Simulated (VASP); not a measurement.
# AlN in VASP: notebook

AlN is run at these levels: r2SCAN; tasks: single point.

Everything below comes from runs of VASP 6.6.1. Logs are shortened: lines on timing, memory, paths and dates and some standing lists are left out, and cuts for length are marked.

## 1. The cell of the first run

The cell holds a slab with vacuum, 2 atoms: a = 3.104 Å, b = 3.104 Å, c = 28.000 Å, α = 90.00°, β = 90.00°, γ = 120.00°.

## 2. Single point, r2SCAN

POSCAR

```
AlN
1.0
    3.1044682631      0.0000000000      0.0000000000
   -1.5522341316      2.6885483811      0.0000000000
    0.0000000000      0.0000000000     28.0000000000
Al N
1 1
Direct
    0.3333333333      0.6666666667      0.4999988631
    0.6666666667      0.3333333333      0.5000011369
```

INCAR.step1

```
SYSTEM = AlN
PREC = Accurate
ENCUT = 580
ISMEAR = 0
SIGMA = 0.1
LREAL = .FALSE.
LASPH = .TRUE.
NELM = 120
LDIPOL = .TRUE.
IDIPOL = 3
DIPOL = 0.5 0.5 0.500
NBANDS = 11
GGA = PE
ALGO = Normal
EDIFF = 1E-5
LWAVE = .TRUE.
LCHARG = .FALSE.
GGA_COMPAT = .FALSE.
NELMDL = -8
```

INCAR.step2

```
SYSTEM = AlN
PREC = Accurate
ENCUT = 580
EDIFF = 1E-6
ISMEAR = 0
SIGMA = 0.1
LREAL = .FALSE.
LASPH = .TRUE.
NELM = 120
ALGO = Normal
ISIF = 2
LWAVE = .FALSE.
LCHARG = .FALSE.
LDIPOL = .TRUE.
IDIPOL = 3
DIPOL = 0.5 0.5 0.500
METAGGA = R2SCAN
LMIXTAU = .TRUE.
NBANDS = 11
ISTART = 1
GGA_COMPAT = .FALSE.
```

KPOINTS

```
Automatic mesh
0
G
  9 9 1
  0 0 0
```

Potentials or basis: VASP PAW PBE potentials, release 64 (Al, N).

Launch:

```sh
> cat potpaw_PBE.64/Al/POTCAR potpaw_PBE.64/N/POTCAR > POTCAR
> cp INCAR.step1 INCAR
> mpirun -np 1 vasp_std > vasp.out
> cp INCAR.step2 INCAR
> mpirun -np 1 vasp_std > vasp.out
```

OUTCAR:

```text
SYSTEM = AlN
   PREC = Accurate
   ENCUT = 580
   EDIFF = 1E-6
   ISMEAR = 0
   LREAL = .FALSE.
   LASPH = .TRUE.
   NELM = 120
   ISIF = 2
   METAGGA = R2SCAN
   ISTART = 1

 ion  position               nearest neighbor table
   1  0.333  0.667  0.500-   2 1.79   2 1.79   2 1.79
   2  0.667  0.333  0.500-   1 1.79   1 1.79   1 1.79

  LATTYP: Found a hexagonal cell.
 ALAT       =     3.1044682631
 C/A-ratio  =     9.0192579299

  Lattice vectors:

 A1 = (   3.1044682631,   0.0000000000,   0.0000000000)
 A2 = (  -1.5522341316,   2.6885483811,   0.0000000000)
 A3 = (   0.0000000000,   0.0000000000,  28.0000000000)

Analysis of symmetry for initial positions (statically):
=====================================================================
 Subroutine PRICEL returns:
 Original cell was already a primitive cell.

 Routine SETGRP: Setting up the symmetry group for a
 hexagonal supercell.

 Subroutine GETGRP returns: Found 12 space group operations
 (whereof 12 operations were pure point group operations)
 out of a pool of 24 trial point group operations.

The static configuration has the point symmetry D_3h.

Analysis of symmetry for dynamics (positions and initial velocities):
=====================================================================
 Subroutine PRICEL returns:
 Original cell was already a primitive cell.

 Routine SETGRP: Setting up the symmetry group for a
 hexagonal supercell.

 Subroutine GETGRP returns: Found 12 space group operations
 (whereof 12 operations were pure point group operations)
 out of a pool of 24 trial point group operations.

The dynamic configuration has the point symmetry D_3h.

 Subroutine INISYM returns: Found 12 space group operations
 (whereof 12 operations are pure point group operations),
 and found     1 'primitive' translations

----------------------------------------------------------------------------------------

                                     Primitive cell

  volume of cell :     233.7024

  direct lattice vectors                    reciprocal lattice vectors
     3.104468263  0.000000000  0.000000000     0.322116355  0.185973964  0.000000000
    -1.552234132  2.688548381  0.000000000     0.000000000  0.371947928  0.000000000
     0.000000000  0.000000000 28.000000000     0.000000000  0.000000000  0.035714286

  length of vectors
     3.104468263  3.104468263 28.000000000     0.371947928  0.371947928  0.035714286

  position of ions in fractional coordinates (direct lattice)
     0.333333333  0.666666667  0.499998863
[... 78 lines left out ...]
   EMIN   =  10.00;   EMAX   =-10.00  energy-range for DOS
   EFERMI =   0.00;   METHOD = LEGACY
   ISMEAR =     0;   SIGMA  =   0.10  broadening in eV -4-tet -1-fermi 0-gaus
   EFERMI_NEDOS =   21; number of points for ismear=-14 and -15
   IALGO  =     38    algorithm
   IMIX   =      4    mixing-type and parameters
     AMIX     =   0.40;   BMIX     =  1.00
     AMIX_MAG =   1.60;   BMIX_MAG =  1.00
  volume/ion in A,a.u.               =     116.85       788.55
  Fermi-wavevector in a.u.,A,eV,Ry     =   0.531558  1.004498  3.844376  0.282554
  Thomas-Fermi vector in A             =   1.554637
   LORBIT       =      0    0 simple, 1 ext, 2 COOP (PROOUT), +10 PAW based schemes
   METAGGA = R2SCAN    functional components
   LHFCALC =     F    Hartree Fock is set to
   AEXX    =    0.0000 exact exchange contribution
   IVDW    =     0    specifies the selected vdW correction
   LEPSILON=     F    determine dielectric tensor
   LRPA    =     F    only Hartree local field effects (RPA)
 non-spin polarized calculation
 Gauss-broadening in eV      SIGMA  =   0.10
  energy-cutoff  :      580.00
  volume of cell :      233.70
 maximum number of plane-waves:      7476
   NGX = 13   NGY = 13   NGZ =109

 number of electron       7.9999999 magnetization

 dipolmoment           0.000000      0.000000     -0.000056 electrons x Angstroem

 Free energy of the ion-electron system (eV)
  ---------------------------------------------------
  ext. energy  EPLUGINS =         0.00000000
  ---------------------------------------------------
  free energy    TOTEN  =       -18.03364206 eV

  energy without entropy =      -18.03364206  energy(sigma->0) =      -18.03364206

 E-fermi :  -4.0773     XC(G=0):  -1.4745

 val. band max:       -4.5489953200   @ k =   0.3333   0.3333   0.0000
 cond. band min:      -1.0760601654   @ k =   0.0000   0.0000   0.0000
 fundamental gap:      3.4729351545
 Fermi energy:        -4.0772735309

 k-point     1 :       0.0000    0.0000    0.0000
  band No.  band energies     occupation
      1     -19.0544      2.00000
      2      -6.8800      2.00000
      3      -5.2465      2.00000
      4      -5.2465      2.00000
      5      -1.0761      0.00000
      6       0.8435      0.00000
      7       1.0486      0.00000
      8       1.4526      0.00000
      9       1.4961      0.00000
     10       2.3764      0.00000
     11       2.4238      0.00000
[... 141 lines left out ...]
 k-point    12 :       0.3333    0.3333    0.0000
  band No.  band energies     occupation
      1     -17.4570      2.00000
      2      -8.3445      2.00000
      3      -8.2223      2.00000
      4      -4.5490      2.00000
      5       2.2336      0.00000
      6       4.4204      0.00000
      7       4.4369      0.00000
      8       5.4943      0.00000
      9       6.8859      0.00000
     10       7.7116      0.00000
     11       7.9286      0.00000

------------------------ aborting loop because EDIFF is reached ----------------------------------------

 vacuum level on the upper side and lower side of the slab       (xc-potential included)        -0.006        -0.005

  FORCE on cell =-STRESS in cart. coord.  units (eV):
  Direction    XX          YY          ZZ          XY          YZ          ZX
  --------------------------------------------------------------------------------------
  -------------------------------------------------------------------------------------
  Total        0.0079617      0.0079617     -0.0065603     -0.0000000      0.0000000      0.0000000
  in kB        0.0545825      0.0545825     -0.0449752     -0.0000000      0.0000000      0.0000000
  external PRESSURE =       0.0213966 kB  Pullay stress =       0.0000000 kB

 VOLUME and BASIS-vectors are now :
 -----------------------------------------------------------------------------
  energy-cutoff  :      580.00
  volume of cell :      233.70
      direct lattice vectors                 reciprocal lattice vectors
     3.104468263  0.000000000  0.000000000     0.322116355  0.185973964  0.000000000
    -1.552234132  2.688548381  0.000000000     0.000000000  0.371947928  0.000000000
     0.000000000  0.000000000 28.000000000     0.000000000  0.000000000  0.035714286

 POSITION                                       TOTAL-FORCE (eV/Angst)
 -----------------------------------------------------------------------------------
     -0.00000      1.79237     13.99997        -0.000000      0.000000      0.000000
      1.55223      0.89618     14.00003         0.000000     -0.000000      0.000000
 -----------------------------------------------------------------------------------
    total drift:                               -0.000000      0.000000     -0.026128

  FREE ENERGIE OF THE ION-ELECTRON SYSTEM (eV)
  ---------------------------------------------------
  free  energy   TOTEN  =       -18.0336420642 eV

  energy  without entropy=      -18.0336420642  energy(sigma->0) =      -18.03364206

 vacuum level on the upper side and lower side of the slab         1.009         1.010
```

OUTCAR.step1:

```text
SYSTEM = AlN
   PREC = Accurate
   ENCUT = 580
   ISMEAR = 0
   LREAL = .FALSE.
   LASPH = .TRUE.
   NELM = 120
   GGA = PE
[... 380 lines left out ...]
     -0.00000      1.79237     13.99997         0.000000      0.000000      0.000000
      1.55223      0.89618     14.00003        -0.000000      0.000000      0.000000
 -----------------------------------------------------------------------------------
    total drift:                               -0.000001      0.000000     -0.026000

  FREE ENERGIE OF THE ION-ELECTRON SYSTEM (eV)
  ---------------------------------------------------
  free  energy   TOTEN  =       -13.8637792780 eV

  energy  without entropy=      -13.8637792780  energy(sigma->0) =      -13.86377928

 vacuum level on the upper side and lower side of the slab         1.007         1.008
```

OSZICAR.step1:

```text
N       E                     dE             d eps       ncg     rms          rms(c)
DAV:   1     0.651610315750E+02    0.65161E+02   -0.27964E+03   264   0.522E+02
DAV:   2    -0.528797732733E+01   -0.70449E+02   -0.59534E+02   396   0.960E+01
DAV:   3    -0.175560811319E+02   -0.12268E+02   -0.12254E+02   343   0.580E+01
[... 14 lines left out ...]
DAV:  18    -0.138633693604E+02   -0.37419E-03   -0.63652E-05   331   0.286E-02    0.134E-02
DAV:  19    -0.138636917033E+02   -0.32234E-03   -0.97807E-05   292   0.390E-02    0.692E-03
DAV:  20    -0.138637265925E+02   -0.34889E-04   -0.47752E-06   329   0.113E-02    0.172E-03
DAV:  21    -0.138637704467E+02   -0.43854E-04   -0.53318E-06   309   0.844E-03    0.321E-03
DAV:  22    -0.138637792780E+02   -0.88313E-05   -0.14966E-06   341   0.596E-03
   1 F= -.13863779E+02 E0= -.13863779E+02  d E =-.447151E-12
```

Run time: 2.2 min. Hardware: 1 thread of Intel Xeon (Emerald Rapids), shared host; peak memory 0.41 GiB.

Results:

```yaml
Free_energy: -18.0336 eV
Band_gap_on_the_k_mesh: 3.47 eV (least direct gap 4.17 eV)
```

Caveat: the PAW data sets were made with another functional, which shifts forces and pressure a little.

## 3. Single point, r2SCAN

POSCAR

```
AlN
1.0
    3.1044682631      0.0000000000      0.0000000000
   -1.5522341316      2.6885483811      0.0000000000
    0.0000000000      0.0000000000     28.0000000000
Al N
1 1
Direct
    0.3333333333      0.6666666667      0.5000000000
    0.6666666667      0.3333333333      0.5000000000
```

INCAR.step1

```
SYSTEM = AlN
  PREC = Accurate
  ENCUT = 580
  ISMEAR = 0
  SIGMA = 0.02
  LREAL = .False.
  LASPH = .True.
  NELM = 120
  LDIPOL = .True.
  IDIPOL = 3
  DIPOL = 0.5 0.5 0.500
  NBANDS = 11
  GGA = PE
  ALGO = Normal
  EDIFF = 1E-5
  LWAVE = .True.
  LCHARG = .False.
  GGA_COMPAT = .False.
  NELMDL = -8
```

INCAR.step2

```
SYSTEM = AlN
  PREC = Accurate
  ENCUT = 580
  EDIFF = 1E-6
  ISMEAR = 0
  SIGMA = 0.02
  LREAL = .False.
  LASPH = .True.
  NELM = 120
  ALGO = Normal
  ISIF = 2
  LWAVE = .False.
  LCHARG = .True.
  LDIPOL = .True.
  IDIPOL = 3
  DIPOL = 0.5 0.5 0.500
  METAGGA = R2SCAN
  LMIXTAU = .True.
  LELF = .True.
  LVHAR = .True.
  LVACPOTAV = .True.
  NBANDS = 11
  ISTART = 1
  GGA_COMPAT = .False.
```

KPOINTS

```
Automatic mesh
0
Gamma
  9 9 1
  0 0 0
```

Potentials or basis: VASP PAW PBE potentials, release 64 (Al, N).

Launch:

```sh
> cat potpaw_PBE.64/Al/POTCAR potpaw_PBE.64/N/POTCAR > POTCAR
> cp INCAR.step1 INCAR
> mpirun -np 1 vasp_std > vasp.out
> cp INCAR.step2 INCAR
> mpirun -np 1 vasp_std > vasp.out
```

Run time: 3 min. Hardware: 1 thread of Intel Xeon 8481C, shared host; peak memory 0.41 GiB.

It converged, with:

| Property | Result |
| --- | --- |
| Free energy | -18.0336 eV |
| Band gap on the k mesh | 3.47 eV (least direct gap 4.17 eV) |

Levels at points of the mesh, in eV from the valence-band top:
```tsv
k point	band 2	band 3	band 4	band 5	band 6	band 7
(0.00, 0.00, 0.00)	-2.33	-0.70	-0.70	3.47	5.39	5.60
```

Caveat: the PAW data sets were made with another functional, which shifts forces and pressure a little.
